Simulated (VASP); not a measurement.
# HfW12C12Cl4 in VASP: a series of runs

Runs on HfW12C12Cl4. Level: PBE. Tasks: single point.

All numbers are computed with VASP 6.6.1; they aren't measurements. Logs are shortened: lines on timing, memory, paths and dates and some standing lists are left out, and cuts for length are marked.

**1. The cell of the first run**

The cell holds a slab with vacuum, 29 atoms: a = 5.800 Å, b = 5.800 Å, c = 20.094 Å, α = 90.00°, β = 90.00°, γ = 120.00°.

**2. Single point, PBE**

Input file INCAR:

```
PREC = Accurate
ENCUT = 520
EDIFF = 1E-6
ISMEAR = -1
SIGMA = 0.15
LREAL = Auto
LASPH = T
NELM = 100
ALGO = Normal
ISIF = 2
LWAVE = F
LCHARG = F
GGA = PE
NBANDS = 147
LUSENCCL = F
```

Input file KPOINTS:

```
regular mesh
0
Gamma
  2 2 1
```

Input file POSCAR:

```
HfW12C12Cl4
1.0
    5.7996800000      0.0000000000      0.0000000000
   -2.8998400000      5.0226700000      0.0000000000
    0.0000000000      0.0000000000     20.0938250000
W C Hf Cl
12 12 1 4
Direct
    0.0000000000      0.0000000000      0.0497665000
    0.0000125824      0.0000054223      0.1916567913
    0.0000303797      0.0000254335      0.3361306252
    0.0000000000      0.5000000000      0.0497665000
    0.0000132815      0.5000088527      0.1916567254
    0.0000326351      0.5000171345      0.3361274291
    0.5000000000      0.0000000000      0.0497665000
    0.5000148800      0.0000108699      0.1916565947
    0.5000401825      0.0000235842      0.3361057426
    0.5000000000      0.5000000000      0.0497665000
    0.5000130511      0.5000075870      0.1916549076
    0.5000417927      0.5000241910      0.3361254460
    0.3333333000      0.1666667000      0.1203735000
    0.3333490507      0.1666949871      0.2595169678
    0.3333852705      0.1666582270      0.3911587433
    0.3333333000      0.6666667000      0.1203735000
    0.3333471216      0.6666584326      0.2595241019
    0.3334179292      0.6667713259      0.3911559149
    0.8333333000      0.1666667000      0.1203735000
    0.8333697899      0.1666866676      0.2595117087
    0.8333546986      0.1666423323      0.3911517938
    0.8333333000      0.6666667000      0.1203735000
    0.8333409385      0.6666731910      0.2595289011
    0.8333641558      0.6666788916      0.3911756000
    0.6037163525      0.4115272438      0.6600154057
    0.6153677373      0.2054810828      0.5629449145
    0.9515580449      0.8451997627      0.6667097146
    0.2535806532      0.4942490662      0.6555551124
    0.5935565811      0.1914938580      0.7577117711
```

Potentials or basis: VASP PAW PBE potentials, release 64 (W_sv, C, Hf_pv, Cl).

Started as:

```console
> cat potpaw_PBE.64/W_sv/POTCAR potpaw_PBE.64/C/POTCAR potpaw_PBE.64/Hf_pv/POTCAR potpaw_PBE.64/Cl/POTCAR > POTCAR
> mpirun -np 1 vasp_std > vasp.out
```

OUTCAR:

```text
PREC = Accurate
   ENCUT = 520
   EDIFF = 1E-6
   ISMEAR = -1
   LREAL = Auto
   LASPH = T
   NELM = 100
   ISIF = 2
   GGA = PE

 ion  position               nearest neighbor table
   1  0.000  0.000  0.050-  22 2.19  13 2.19  19 2.19   2 2.85  10 2.90   4 2.90   4 2.90  10 2.90
                             7 2.90   7 2.90
   2  0.000  0.000  0.192-  20 2.16  14 2.16  23 2.16  13 2.20  22 2.20  19 2.20   1 2.85   5 2.90
                            11 2.90   8 2.90   8 2.90  11 2.90   5 2.90   3 2.90
   3  0.000  0.000  0.336-  21 2.01  15 2.01  24 2.01  23 2.27  14 2.27  20 2.27   9 2.90   6 2.90
                            12 2.90  12 2.90   6 2.90   9 2.90   2 2.90
   4  0.000  0.500  0.050-  19 2.19  16 2.19  22 2.19   5 2.85   7 2.90   1 2.90   1 2.90   7 2.90
                            10 2.90  10 2.90
   5  0.000  0.500  0.192-  20 2.16  17 2.16  23 2.16  16 2.20  22 2.20  19 2.20   4 2.85   2 2.90
                             8 2.90  11 2.90  11 2.90   8 2.90   2 2.90   6 2.90
   6  0.000  0.500  0.336-  21 2.01  24 2.01  18 2.01  17 2.27  23 2.27  20 2.27   3 2.90   9 2.90
                            12 2.90  12 2.90   9 2.90   3 2.90   5 2.90
   7  0.500  0.000  0.050-  16 2.19  19 2.19  13 2.19   8 2.85  10 2.90   4 2.90  10 2.90   4 2.90
                             1 2.90   1 2.90
   8  0.500  0.000  0.192-  20 2.16  14 2.16  17 2.16  19 2.20  13 2.20  16 2.20   7 2.85  11 2.90
                             5 2.90   2 2.90   2 2.90   5 2.90  11 2.90   9 2.90
   9  0.500  0.000  0.336-  18 2.01  15 2.01  21 2.01  17 2.27  20 2.27  14 2.27   3 2.90   6 2.90
                            12 2.90  12 2.90   6 2.90   3 2.90   8 2.90
  10  0.500  0.500  0.050-  13 2.19  22 2.19  16 2.19  11 2.85   1 2.90   7 2.90   7 2.90   1 2.90
                             4 2.90   4 2.90
  11  0.500  0.500  0.192-  14 2.16  17 2.16  23 2.16  22 2.20  16 2.20  13 2.20  10 2.85   8 2.90
                             2 2.90   5 2.90   5 2.90   2 2.90   8 2.90  12 2.90
  12  0.500  0.500  0.336-  18 2.01  15 2.01  24 2.01  23 2.27  17 2.27  14 2.27   6 2.90   3 2.90
                             9 2.90   9 2.90   3 2.90   6 2.90  11 2.90
  13  0.333  0.167  0.120-  10 2.19   1 2.19   7 2.19   2 2.20  11 2.20   8 2.20
  14  0.333  0.167  0.260-  11 2.16   2 2.16   8 2.16   9 2.27  12 2.27   3 2.27
  15  0.333  0.167  0.391-   3 2.01   9 2.01  12 2.01
  16  0.333  0.667  0.120-   7 2.19   4 2.19  10 2.19   5 2.20  11 2.20   8 2.20
  17  0.333  0.667  0.260-  11 2.16   5 2.16   8 2.16   9 2.27   6 2.27  12 2.27
  18  0.333  0.667  0.391-   9 2.01  12 2.01   6 2.01
  19  0.833  0.167  0.120-   4 2.19   7 2.19   1 2.19   8 2.20   2 2.20   5 2.20
  20  0.833  0.167  0.260-   5 2.16   2 2.16   8 2.16   9 2.27   6 2.27   3 2.27
  21  0.833  0.167  0.391-   3 2.01   9 2.01   6 2.01
  22  0.833  0.667  0.120-   1 2.19  10 2.19   4 2.19  11 2.20   5 2.20   2 2.20
  23  0.833  0.667  0.260-   2 2.16  11 2.16   5 2.16  12 2.27   6 2.27   3 2.27
  24  0.833  0.667  0.391-  12 2.01   6 2.01   3 2.01
  25  0.604  0.412  0.660-  26 2.31  28 2.31  27 2.31  29 2.33
  26  0.615  0.205  0.563-  25 2.31
  27  0.952  0.845  0.667-  25 2.31
  28  0.254  0.494  0.656-  25 2.31
  29  0.594  0.191  0.758-  25 2.33

  LATTYP: Found a hexagonal cell.
 ALAT       =     5.7996800000
 C/A-ratio  =     3.4646437390

  Lattice vectors:

 A1 = (   5.7996800000,   0.0000000000,   0.0000000000)
 A2 = (  -2.8998400000,   5.0226700000,   0.0000000000)
 A3 = (   0.0000000000,   0.0000000000,  20.0938250000)

Analysis of symmetry for initial positions (statically):
=====================================================================
 Subroutine PRICEL returns:
 Original cell was already a primitive cell.

 Routine SETGRP: Setting up the symmetry group for a
 hexagonal supercell.

 Subroutine GETGRP returns: Found  1 space group operations
 (whereof  1 operations were pure point group operations)
 out of a pool of 24 trial point group operations.

The static configuration has the point symmetry C_1 .

Analysis of symmetry for dynamics (positions and initial velocities):
=====================================================================
 Subroutine PRICEL returns:
 Original cell was already a primitive cell.

 Routine SETGRP: Setting up the symmetry group for a
 hexagonal supercell.

 Subroutine GETGRP returns: Found  1 space group operations
 (whereof  1 operations were pure point group operations)
 out of a pool of 24 trial point group operations.

The dynamic configuration has the point symmetry C_1 .

 Subroutine INISYM returns: Found  1 space group operations
 (whereof  1 operations are pure point group operations),
 and found     1 'primitive' translations

----------------------------------------------------------------------------------------

                                     Primitive cell

  volume of cell :     585.3307

  direct lattice vectors                    reciprocal lattice vectors
     5.799680000  0.000000000  0.000000000     0.172423306  0.099548646 -0.000000000
    -2.899840000  5.022670000  0.000000000     0.000000000  0.199097293  0.000000000
     0.000000000  0.000000000 20.093825000     0.000000000 -0.000000000  0.049766533

  length of vectors
     5.799680000  5.799679815 20.093825000     0.199097287  0.199097293  0.049766533

  position of ions in fractional coordinates (direct lattice)
     0.000000000  0.000000000  0.049766500
     0.000012582  0.000005422  0.191656791
     0.000030380  0.000025433  0.336130625
     1.000000000  0.500000000  0.049766500
     0.000013282  0.500008853  0.191656725
     0.000032635  0.500017134  0.336127429
[... 21 lines left out ...]
     0.253580653  0.494249066  0.655555112
     0.593556581  0.191493858  0.757711771

  ion indices of the primitive-cell ions
   primitive index   ion index
                 1           1
                 2           2
                 3           3
                 4           4
                 5           5
                 6           6
[... 21 lines left out ...]
                28          28
                29          29

----------------------------------------------------------------------------------------

 KPOINTS: regular mesh

Automatic generation of k-mesh.
 Grid dimensions read from file:
 generate k-points for:    2    2    1

 Generating k-lattice:

  Cartesian coordinates                     Fractional coordinates (reciprocal lattice)
     0.086211653  0.049774323 -0.000000000     0.500000000 -0.000000000  0.000000000
     0.000000000  0.099548646  0.000000000     0.000000000  0.500000000  0.000000000
     0.000000000 -0.000000000  0.049766533     0.000000000  0.000000000  1.000000000

  Length of vectors
     0.099548643  0.099548646  0.049766533

  Shift w.r.t. Gamma in fractional coordinates (k-lattice)
     0.000000000  0.000000000  0.000000000

 Subroutine IBZKPT returns following result:
 ===========================================

 Found      4 irreducible k-points:

 Following reciprocal coordinates:
            Coordinates               Weight
  0.000000  0.000000  0.000000      1.000000
  0.500000  0.000000  0.000000      1.000000
  0.000000  0.500000  0.000000      1.000000
  0.500000  0.500000  0.000000      1.000000
   k-points           NKPTS =      4   k-points in BZ     NKDIM =      4   number of bands    NBANDS=    147
   number of dos      NEDOS =    301   number of ions     NIONS =     29
   total plane-waves  NPLWV = 345600
   dimension x,y,z NGX =    48 NGY =   48 NGZ =  150
   dimension x,y,z NGXF=    96 NGYF=   96 NGZF=  300
   ions per type =              12  12   1   4
   NGX,Y,Z   is equivalent  to a cutoff of  13.76, 13.76, 12.41 a.u.
   NGXF,Y,Z  is equivalent  to a cutoff of  27.52, 27.52, 24.82 a.u.
 SYSTEM =  unknown system
   PREC   = accura    normal or accurate (medium, high low for compatibility)
   ISTART =      0    job   : 0-new  1-cont  2-samecut
   ICHARG =      2    charge: 1-file 2-atom 10-const
   ISPIN  =      1    spin polarized calculation?
   LNONCOLLINEAR =      F non collinear calculations
   LSORBIT =      F    spin-orbit coupling
   LASPH  =      T    aspherical Exc in radial PAW
   ENCUT  =  520.0 eV  38.22 Ry    6.18 a.u.  10.78 10.78 37.36*2*pi/ulx,y,z
   NELM   =    100;   NELMIN=  2; NELMDL= -5     # of ELM steps
   EDIFF  = 0.1E-05   stopping-criterion for ELM
   LREAL  =      T    real-space projection
   EDIFFG = 0.1E-04   stopping-criterion for IOM
   NSW    =      0    number of steps for IOM
   IBRION =     -1    ionic relax: 0-MD 1-quasi-New 2-CG
   NFREE  =      0    steps in history (QN), initial steepest desc. (CG)
   ISIF   =      2    stress and relaxation
   ISYM   =      2    0-nonsym 1-usesym 2-fastsym
   POTIM  = 0.5000    time-step for ionic-motion
   TEBEG  =    0.0;   TEEND  =   0.0 temperature during run
   PSTRESS=    0.0 pullay stress
   NELECT =     254.0000    total number of electrons
   NUPDOWN=      -1.0000    fix difference up-down
   EMIN   =  10.00;   EMAX   =-10.00  energy-range for DOS
   EFERMI =   0.00;   METHOD = LEGACY
   ISMEAR =    -1;   SIGMA  =   0.15  broadening in eV -4-tet -1-fermi 0-gaus
   EFERMI_NEDOS =   21; number of points for ismear=-14 and -15
   IALGO  =     38    algorithm
   IMIX   =      4    mixing-type and parameters
     AMIX     =   0.40;   BMIX     =  1.00
     AMIX_MAG =   1.60;   BMIX_MAG =  1.00
  volume/ion in A,a.u.               =      20.18       136.21
  Fermi-wavevector in a.u.,A,eV,Ry     =   1.239421  2.342167 20.900797  1.536165
  Thomas-Fermi vector in A             =   2.373905
   LORBIT       =      0    0 simple, 1 ext, 2 COOP (PROOUT), +10 PAW based schemes
   GGA     = PE    functional components
   LHFCALC =     F    Hartree Fock is set to
   AEXX    =    0.0000 exact exchange contribution
   IVDW    =     0    specifies the selected vdW correction
   LEPSILON=     F    determine dielectric tensor
   LRPA    =     F    only Hartree local field effects (RPA)
 non-spin polarized calculation
  energy-cutoff  :      520.00
  volume of cell :      585.33
 maximum number of plane-waves:     15735
 NGX is ok and might be reduce to    48

 number of electron     253.9999992 magnetization

 Free energy of the ion-electron system (eV)
  ---------------------------------------------------
  ext. energy  EPLUGINS =         0.00000000
  ---------------------------------------------------
  free energy    TOTEN  =      -278.57902478 eV

  energy without entropy =     -278.02482015  energy(sigma->0) =     -278.30192246

 E-fermi :   3.3748     XC(G=0):  -8.9046

 val. band max:        3.1162819504   @ k =   0.0000   0.0000   0.0000
 cond. band min:       3.4103147304   @ k =   0.0000   0.5000   0.0000
 fundamental gap:      0.2940327800
 Fermi energy:         3.3748264070

 k-point     1 :       0.0000    0.0000    0.0000
  band No.  band energies     occupation
      1     -70.8036      2.00000
      2     -70.7467      2.00000
      3     -70.7466      2.00000
      4     -70.7466      2.00000
      5     -70.7457      2.00000
      6     -70.6860      2.00000
[... 131 lines left out ...]
    138       5.7558      0.00000
    139       5.8477      0.00000

 k-point     2 :       0.5000    0.0000    0.0000
  band No.  band energies     occupation
      1     -70.7752      2.00000
      2     -70.7751      2.00000
      3     -70.7467      2.00000
      4     -70.7466      2.00000
      5     -70.7159      2.00000
      6     -70.7158      2.00000
[... 131 lines left out ...]
    138       5.2379      0.00001
    139       5.2459      0.00001

 k-point     3 :       0.0000    0.5000    0.0000
  band No.  band energies     occupation
      1     -70.7752      2.00000
      2     -70.7751      2.00000
      3     -70.7467      2.00000
      4     -70.7466      2.00000
      5     -70.7158      2.00000
      6     -70.7158      2.00000
[... 131 lines left out ...]
    138       5.2414      0.00001
    139       5.2433      0.00001

 k-point     4 :       0.5000    0.5000    0.0000
  band No.  band energies     occupation
      1     -70.7752      2.00000
      2     -70.7751      2.00000
      3     -70.7467      2.00000
      4     -70.7466      2.00000
      5     -70.7159      2.00000
      6     -70.7158      2.00000
[... 131 lines left out ...]
    138       5.2380      0.00001
    139       5.2450      0.00001
 [bands above 139 left out]

------------------------ aborting loop because EDIFF is reached ----------------------------------------

  FORCE on cell =-STRESS in cart. coord.  units (eV):
  Direction    XX          YY          ZZ          XY          YZ          ZX
  --------------------------------------------------------------------------------------
  -------------------------------------------------------------------------------------
  Total       13.5282313     13.4465807     -4.5257777      0.1148730      0.0113887     -0.0363999
  in kB       37.0297098     36.8062146    -12.3880375      0.3144324      0.0311733     -0.0996346
  external PRESSURE =      20.4826289 kB  Pullay stress =       0.0000000 kB

 VOLUME and BASIS-vectors are now :
 -----------------------------------------------------------------------------
  energy-cutoff  :      520.00
  volume of cell :      585.33
      direct lattice vectors                 reciprocal lattice vectors
     5.799680000  0.000000000  0.000000000     0.172423306  0.099548646 -0.000000000
    -2.899840000  5.022670000  0.000000000     0.000000000  0.199097293  0.000000000
     0.000000000  0.000000000 20.093825000     0.000000000 -0.000000000  0.049766533

 POSITION                                       TOTAL-FORCE (eV/Angst)
 -----------------------------------------------------------------------------------
      0.00000      0.00000      1.00000         0.000171      0.000090      0.953439
      0.00006      0.00003      3.85112         0.000017     -0.000438     -0.002142
      0.00010      0.00013      6.75415         0.003490     -0.003378     -0.044384
     -1.44992      2.51133      1.00000        -0.000193     -0.000114      0.952018
     -1.44987      2.51138      3.85112        -0.000083      0.000187     -0.002384
     -1.44978      2.51142      6.75409        -0.000361      0.001119     -0.042281
[... 21 lines left out ...]
      0.03744      2.48245     13.17261         0.130154     -0.012412      0.008636
      2.88714      0.96181     15.22533        -0.028742      0.050113     -0.065010
 -----------------------------------------------------------------------------------
    total drift:                                0.000682      0.001834     -0.048438

  FREE ENERGIE OF THE ION-ELECTRON SYSTEM (eV)
  ---------------------------------------------------
  free  energy   TOTEN  =      -278.5790247823 eV

  energy  without entropy=     -278.0248201450  energy(sigma->0) =     -278.30192246
```

Run time: 3.1 min. Hardware: 1 × NVIDIA H100 80GB with 1 thread of AMD EPYC 7R13 (Zen 3), shared host; peak memory 1.7 GiB.

What came out:

* Free energy: -278.5790 eV
* Largest force: 1.015 eV/Å
* Band gap on the k mesh: zero (bands 127 and 128 overlap by 0.23 eV)

Forces on the atoms (eV/Å):
```
W    0.000  0.000  0.953
W    0.000  0.000 -0.002
W    0.003 -0.003 -0.044
W    0.000  0.000  0.952
W    0.000  0.000 -0.002
W    0.000  0.001 -0.042
W    0.000  0.000  0.951
W    0.000 -0.001 -0.004
W   -0.001  0.001 -0.047
W    0.000  0.000  0.953
W    0.000  0.000 -0.001
W   -0.001 -0.001 -0.041
C    0.000  0.000 -1.014
C    0.000 -0.001  0.018
C    0.001  0.000  0.083
C    0.000  0.000 -1.015
C    0.000  0.001  0.016
C   -0.001 -0.001  0.084
C    0.000  0.000 -1.014
C    0.000  0.000  0.019
C   -0.002  0.002  0.085
C    0.000  0.000 -1.014
C    0.001  0.001  0.016
C    0.002  0.000  0.083
Hf  -0.044  0.067 -0.002
Cl  -0.027  0.039  0.091
Cl  -0.033 -0.142 -0.003
Cl   0.130 -0.012  0.009
Cl  -0.029  0.050 -0.065
```

Caveat: the k points lie up to 0.63 Å⁻¹ apart; there is no dipole correction, which matters where the two faces differ; spin-orbit coupling is left out, which moves the levels of the heavy elements.

(Part 1 of 2 ends here.)

The gap in the log of VASP goes by the Fermi energy; the results here count the filled bands.